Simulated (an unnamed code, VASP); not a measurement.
# Two plane-wave programs on Zn

File INCAR:

```
SYSTEM = Zn
PREC = Accurate
ENCUT = 520
EDIFF = 1E-8
ISMEAR = -1
SIGMA = 0.03
LREAL = .False.
LASPH = .True.
NELM = 80
ALGO = Normal
ISIF = 2
LWAVE = .False.
LCHARG = .False.
GGA = PE
LEFG = .True.
NBANDS = 19
```

KPOINTS

```
Automatic mesh
0
Gamma
  18 18 8
  0 0 0
```

File POSCAR:

```
Zn
1.0
    2.6647980532      0.0399719708      0.0399719708
   -1.2977822844      2.2877968246      0.0146307568
    0.0742005000      0.0742005000      4.9467000000
Zn
2
Direct
    0.3333333333      0.6666666667      0.2500000000
    0.6666666667      0.3333333333      0.7500000000
```

Input for the unnamed code:

```yaml
crystal:
  lattice:
    - [2.6647980532, 0.0399719708, 0.0399719708]
    - [-1.2977822844, 2.2877968246, 0.0146307568]
    - [0.0742005, 0.0742005, 4.9467]
  atoms:
    - { symbol: Zn, position: [0.3333333333, 0.6666666667, 0.25] }
    - { symbol: Zn, position: [0.6666666667, 0.3333333333, 0.75] }
kpoints:
  mp_grid: { grid: [18, 18, 8] }
scf:
  occupations: { method: fermi_dirac, width: 0.03 }
hamiltonian:
  xc: pbe
  pseudopotentials: { kind: paw }
output:
  forces: true
  stress: true
  eigenvalues: true
  efg: { contact_densities: true }
```

Change from the starting cell: equal xy, yz and zx shear strains of +3 %, PAW files.

Alike in both runs: task electric field gradients; functional PBE; k mesh 18 × 18 × 8; occupations fermi-dirac, width 0.03 eV; no spin polarisation.

|  | VASP | unnamed code |
| --- | --- | --- |
| version | VASP 6.6.1 | unnamed code |
| potentials or method | VASP PAW PBE potentials, release 64 (Zn) | PAW with the unnamed code's default frozen-core files, scalar-relativistic |
| plane-wave cutoff (eV) | 520 | 420 |
| valence electrons in the cell | 24 | 24 |

The unnamed code gave:

| Item | Value |
| --- | --- |
| pressure (GPa) | -0.1 |
| traceless stress, the component that is largest in VASP (GPa) | -1.06 |
| rms of the force components (eV/Å) | 0.011 |
| size of Vzz on the site where it differs most (V/Å²) | 35.1 |

Problem. Which values does VASP return?

Solution. Pressure (GPa): 0.3; traceless stress, the component that is largest in VASP (GPa): -1.07; rms of the force components (eV/Å): 0.010; size of Vzz on the site where it differs most (V/Å²): 35.4.

Atom by atom the forces differ by 0.001 eV/Å (rms over components). With one functional, cell and mesh, what is left measures potentials, basis and numerics.

How long it took:

- unnamed code: 21 s of wall time on 1 thread of an Intel Xeon Platinum 8488C (Sapphire Rapids), started by `dft run input.yaml --threads 1 --pin off --max-ram 3072MiB --backend cpu --events-out ev --progress --plain --runs-dir out`.

Each time is that of a single run on a shared host, so it is rough. A run may also have computed things that aren't shown. The unnamed code was a development build. These times show the scale of the cost.
